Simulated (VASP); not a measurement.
# MgS (Fm-3m) in VASP: vibrations by perturbation theory with PBEsol

Aim: the vibrations by perturbation theory of MgS with PBEsol.

Everything below comes from runs of VASP 6.6.1. Logs are shortened: lines on timing, memory, paths and dates and some standing lists are left out, and cuts for length are marked.

### Step 1. The cell of the first run

The structure is cubic, space group Fm-3m (No. 225). The conventional cell has a = 5.182 Å, b = 5.182 Å, c = 5.182 Å, α = 90.00°, β = 90.00°, γ = 90.00°. Mg (site symmetry m-3m) has 6 S at 2.59 Å within 3.4 Å. Within 3.4 Å of S (site symmetry m-3m) lie 6 Mg at 2.59 Å.

### Step 2. Vibrations by perturbation theory, PBEsol

INCAR reads:

```
PREC = Accurate
ENCUT = 600
EDIFF = 1E-8
ISMEAR = 0
SIGMA = 0.01
LREAL = False
LASPH = True
NELM = 120
ALGO = Normal
ISIF = 2
LWAVE = False
LCHARG = True
GGA = PS
IBRION = 8
NSW = 1
LEPSILON = True
GGA_COMPAT = False
```

KPOINTS reads:

```
regular mesh
0
Gamma
  8 8 8
```

POSCAR reads:

```
MgS
1.0
    0.0000000000      2.5909905692      2.5909905692
    2.5909905692      0.0000000000      2.5909905692
    2.5909905692      2.5909905692      0.0000000000
Mg S
1 1
Direct
    0.0000000000      0.0000000000      0.0000000000
    0.5000000000      0.5000000000      0.5000000000
```

Potentials or basis: VASP PAW PBE potentials, release 64 (Mg, S).

Launch:

```
cat potpaw_PBE.64/Mg/POTCAR potpaw_PBE.64/S/POTCAR > POTCAR
mpirun -np 1 vasp_std > vasp.out
```

OUTCAR:

```text
PREC = Accurate
   ENCUT = 600
   EDIFF = 1E-8
   ISMEAR = 0
   LREAL = False
   LASPH = True
   NELM = 120
   ISIF = 2
   GGA = PS
   IBRION = 8
   NSW = 1
   LEPSILON = True

 ion  position               nearest neighbor table
   1  0.000  0.000  0.000-   2 2.59   2 2.59   2 2.59   2 2.59   2 2.59   2 2.59
   2  0.500  0.500  0.500-   1 2.59   1 2.59   1 2.59   1 2.59   1 2.59   1 2.59

  LATTYP: Found a face centered cubic cell.
 ALAT       =     5.1819811384

  Lattice vectors:

 A1 = (   0.0000000000,   2.5909905692,   2.5909905692)
 A2 = (   2.5909905692,   0.0000000000,   2.5909905692)
 A3 = (   2.5909905692,   2.5909905692,   0.0000000000)

Analysis of symmetry for initial positions (statically):
=====================================================================
 Subroutine PRICEL returns:
 Original cell was already a primitive cell.

 Routine SETGRP: Setting up the symmetry group for a
 face centered cubic supercell.

 Subroutine GETGRP returns: Found 48 space group operations
 (whereof 48 operations were pure point group operations)
 out of a pool of 48 trial point group operations.

The static configuration has the point symmetry O_h .

Analysis of symmetry for dynamics (positions and initial velocities):
=====================================================================
 Subroutine PRICEL returns:
 Original cell was already a primitive cell.

 Routine SETGRP: Setting up the symmetry group for a
 face centered cubic supercell.

 Subroutine GETGRP returns: Found 48 space group operations
 (whereof 48 operations were pure point group operations)
 out of a pool of 48 trial point group operations.

The dynamic configuration has the point symmetry O_h .

 Subroutine INISYM returns: Found 48 space group operations
 (whereof 48 operations are pure point group operations),
 and found     1 'primitive' translations

----------------------------------------------------------------------------------------
[... 497 lines left out ...]

 MACROSCOPIC STATIC DIELECTRIC TENSOR (including local field effects in DFT)
 ------------------------------------------------------
           5.520821    -0.000000     0.000000
           0.000000     5.520821    -0.000000
          -0.000000     0.000000     5.520821
 ------------------------------------------------------

 PIEZOELECTRIC TENSOR (including local field effects)  for field in x, y, z        (e  Angst)
          XX          YY          ZZ          XY          YZ          ZX
  --------------------------------------------------------------------------------
  x     0.00000     0.00000     0.00000     0.00000     0.00000     0.00000
  y     0.00000     0.00000     0.00000     0.00000     0.00000     0.00000
  z     0.00000     0.00000     0.00000     0.00000     0.00000     0.00000

 PIEZOELECTRIC TENSOR (including local field effects)  for field in x, y, z        (C/m^2)
          XX          YY          ZZ          XY          YZ          ZX
  --------------------------------------------------------------------------------
  x     0.00000     0.00000     0.00000     0.00000     0.00000     0.00000
  y     0.00000     0.00000     0.00000     0.00000     0.00000     0.00000
  z     0.00000     0.00000     0.00000     0.00000     0.00000     0.00000

 BORN EFFECTIVE CHARGES (including local field effects) (in |e|, cummulative output)
 ---------------------------------------------------------------------------------
 ion    1
    1     2.30949     0.00000    -0.00000
    2     0.00000     2.30949     0.00000
    3    -0.00000     0.00000     2.30949
 ion    2
    1    -2.30949    -0.00000     0.00000
    2    -0.00000    -2.30949    -0.00000
    3     0.00000    -0.00000    -2.30949

 INTERNAL STRAIN TENSOR FOR ION    2 for displacements in x,y,z  (eV/Angst):
          X           Y           Z          XY          YZ          ZX
  --------------------------------------------------------------------------------
  x     0.00000     0.00000     0.00000     0.00000     0.00000     0.00000
  y     0.00000     0.00000     0.00000     0.00000     0.00000     0.00000
  z     0.00000     0.00000     0.00000     0.00000     0.00000     0.00000

 SECOND DERIVATIVES (NOT SYMMETRIZED)
 ------------------------------------
               1X          1Y          1Z          2X          2Y          2Z
  1X    -3.002940    0.000000    0.000000    3.002940    0.000000    0.000000
  1Y     0.000000   -3.002940    0.000000    0.000000    3.002940    0.000000
  1Z     0.000000    0.000000   -3.002940    0.000000    0.000000    3.002940
  2X     2.997313    0.000000    0.000000   -2.997313    0.000000    0.000000
  2Y     0.000000    2.997313    0.000000    0.000000   -2.997313    0.000000
  2Z     0.000000    0.000000    2.997313    0.000000    0.000000   -2.997313

 Eigenvectors and eigenvalues of the dynamical matrix
 ----------------------------------------------------

   1 f  =    7.282932 THz    45.760013 2PiTHz  242.932469 cm-1    30.119774 meV
             X         Y         Z           dx          dy          dz
      0.000000  0.000000  0.000000     0.000000    0.754519    0.000000
      2.590991  2.590991  2.590991     0.000000   -0.656279    0.000000
[... 21 lines left out ...]
   6 f/i=    0.003382 THz     0.021249 2PiTHz    0.112809 cm-1     0.013986 meV
             X         Y         Z           dx          dy          dz
      0.000000  0.000000  0.000000     0.000000    0.000000   -0.656279
      2.590991  2.590991  2.590991     0.000000    0.000000   -0.754519

--------------------------------------------------------------------------------------------------------

 MACROSCOPIC STATIC DIELECTRIC TENSOR IONIC CONTRIBUTION
 ------------------------------------------------------
           9.247604     0.000000    -0.000000
           0.000000     9.247604     0.000000
          -0.000000     0.000000     9.247604
 ------------------------------------------------------

 ELASTIC MODULI CONTR FROM IONIC RELAXATION (kBar)
 Direction    XX          YY          ZZ          XY          YZ          ZX
 --------------------------------------------------------------------------------
 XX           0.0000      0.0000      0.0000      0.0000      0.0000      0.0000
 YY           0.0000      0.0000      0.0000      0.0000      0.0000      0.0000
 ZZ           0.0000      0.0000      0.0000      0.0000      0.0000      0.0000
 XY           0.0000      0.0000      0.0000      0.0000      0.0000      0.0000
 YZ           0.0000      0.0000      0.0000      0.0000      0.0000      0.0000
 ZX           0.0000      0.0000      0.0000      0.0000      0.0000      0.0000
 --------------------------------------------------------------------------------

 PIEZOELECTRIC TENSOR IONIC CONTR  for field in x, y, z        (C/m^2)
          XX          YY          ZZ          XY          YZ          ZX
  --------------------------------------------------------------------------------
  x     0.00000     0.00000     0.00000     0.00000     0.00000     0.00000
  y     0.00000     0.00000     0.00000     0.00000     0.00000     0.00000
  z     0.00000     0.00000     0.00000     0.00000     0.00000     0.00000
```

OSZICAR:

```text
N       E                     dE             d eps       ncg     rms          rms(c)
DAV:   1     0.213315133733E+02    0.21332E+02   -0.41122E+03   496   0.915E+02
DAV:   2    -0.836849914012E+01   -0.29700E+02   -0.28559E+02   632   0.104E+02
DAV:   3    -0.943788912567E+01   -0.10694E+01   -0.10694E+01   536   0.261E+01
DAV:   4    -0.944228724540E+01   -0.43981E-02   -0.43981E-02   784   0.204E+00
[... 160 lines left out ...]
RMM:   9    -0.106137833122E+00    0.13852E-05   -0.15640E-08  1593   0.213E-04    0.169E-04
RMM:  10    -0.106137750821E+00    0.82301E-07   -0.10576E-07  1687   0.433E-05    0.923E-06
RMM:  11    -0.106137656690E+00    0.94131E-07   -0.94404E-08  1541   0.196E-05    0.723E-06
RMM:  12    -0.106137669160E+00   -0.12471E-07   -0.20530E-09  1562   0.113E-05    0.672E-07
RMM:  13    -0.106137674073E+00   -0.49122E-08   -0.15599E-08  1112   0.788E-06    0.423E-07
 Linear response finished
```

stdout:

```text
POSCAR found type information on POSCAR MgS
 POSCAR found :  2 types and       2 ions
 scaLAPACK will be used
 -----------------------------------------------------------------------------
|                                                                             |
|                                                                             |
[... 39 lines left out ...]
 first order change of Fermi-energy  -0.36636E-04
 force on displaced ion       1 direction 1 :  -3.003   0.000   0.000
 Born effective charge ion    1 direction 1 :   2.304   0.000   0.000
 Linear response progress:
 first order change of Fermi-energy   0.10852E-02
 force on displaced ion       2 direction 1 :  -2.997   0.000   0.000
 Born effective charge ion    2 direction 1 :  -2.315   0.000   0.000
 Born effective charges drift removed
 Linear response finished
```

Run time: 5.5 min. Hardware: 1 thread of Intel Xeon 8481C, shared host; peak memory 0.23 GiB.

Results:

```
Electronic dielectric tensor (diagonal)                 : 5.52
Born charges (mean of the diagonal)                     : Mg +2.31; S -2.31 e
Highest phonon frequency at Γ, LO-TO splitting left out : 243 cm⁻¹
```

Phonon frequencies in cm⁻¹ (negative: imaginary):
```tsv
q point	frequencies
(0.000, 0.000, 0.000)	0 0 0 243 243 243
```

Electronic dielectric tensor:
```
5.52 0.00 0.00
0.00 5.52 0.00
0.00 0.00 5.52
```

Born effective charge tensors (e):
atom 1, Mg
```
2.31 0.00 0.00
0.00 2.31 0.00
0.00 0.00 2.31
```
atom 2, S
```
-2.31  0.00  0.00
 0.00 -2.31  0.00
 0.00  0.00 -2.31
```
